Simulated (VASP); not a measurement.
Write the native input for VASP 6.6.1 that does the following.

```yaml
Task: single point
Functional: PBE
Potentials_or_basis: VASP PAW PBE potentials, release 64 (O_h, C_h)
Cutoff: 1000 eV
k_mesh: 1 × 1 × 1
Occupations: fermi-dirac, width 0.02 eV
Spin: no spin polarisation
Dipole_correction: no
Further_INCAR_settings: LREAL = Auto; ALGO = Normal; EDIFF = 1e-06; NBANDS = 54
```

The structure of CO lies in POSCAR:

```
CO
1.0
    7.1868070000      0.0000000000      0.0000000000
    0.0000000000      7.1868070000      0.0000000000
    0.0000000000      0.0000000000      7.1868070000
O C
8 8
Direct
    0.7749060188      0.0444564603      0.4209240627
    0.2392856800      0.7443500292      0.2149494205
    0.6013379794      0.2699112415      1.0793249353
    0.6126921177      0.5207597755      0.6421071277
    1.0096973524      0.1000165999      1.0737730956
   -0.0519284851      0.5668581332      0.3458281265
    0.3337504402     -0.0074720248      0.6248532902
    0.6221817283      0.7884308010      1.0303602142
    0.7073934224      0.0858656702      0.5534168373
    0.2775780677      0.8876681953      0.2805279173
    0.5073045652      0.3864163877      1.1138465246
    0.5010570063      0.5682356574      0.5435237095
    0.8915224800      0.1334250384      0.9668271320
   -0.0282322873      0.4142312434      0.3151329930
    0.3318719982      0.1222796160      0.7033999939
    0.4767624899      0.7605046302      0.9679263684
```

One way to write it, as run:

INCAR

```
PREC     = Accurate       # precision mode
ENCUT    = 1000           # plane-wave cutoff, eV
EDIFF    = 1E-6           # SCF threshold, eV
ISMEAR   = -1             # smearing method
SIGMA    = 0.02           # smearing width, eV
LREAL    = Auto         
LASPH    = True           # aspherical terms in the spheres
NELM     = 120            # most SCF steps
ALGO     = Normal         # electronic algorithm
ISIF     = 2              # what is computed and relaxed
LWAVE    = False          # write WAVECAR
LCHARG   = True           # write CHGCAR
GGA      = PE             # functional
LELF     = True           # ELF
LVHAR    = True         
NBANDS   = 54             # bands
GGA_COMPAT= False
```

KPOINTS

```
Automatic mesh
0
Gamma
  1 1 1
```

Potentials or basis: VASP PAW PBE potentials, release 64 (O_h, C_h).

The run is started by

```console
$ cat potpaw_PBE.64/O_h/POTCAR potpaw_PBE.64/C_h/POTCAR > POTCAR
$ mpirun -np 1 vasp_gam > vasp.out
```

It gave:

```json
{
 "Pressure": "3.1 GPa",
 "Largest force": "6.153 eV/Å"
}
```

Caveat: the k points lie up to 0.87 Å⁻¹ apart, too coarse for converged energies, forces and pressures.

Wall time 2.9 min on 1 thread of Intel(R) Xeon(R) Platinum 8259CL CPU @ 2.50GHz (Skylake/Cascade Lake) (shared host), peak memory 0.92 GiB.
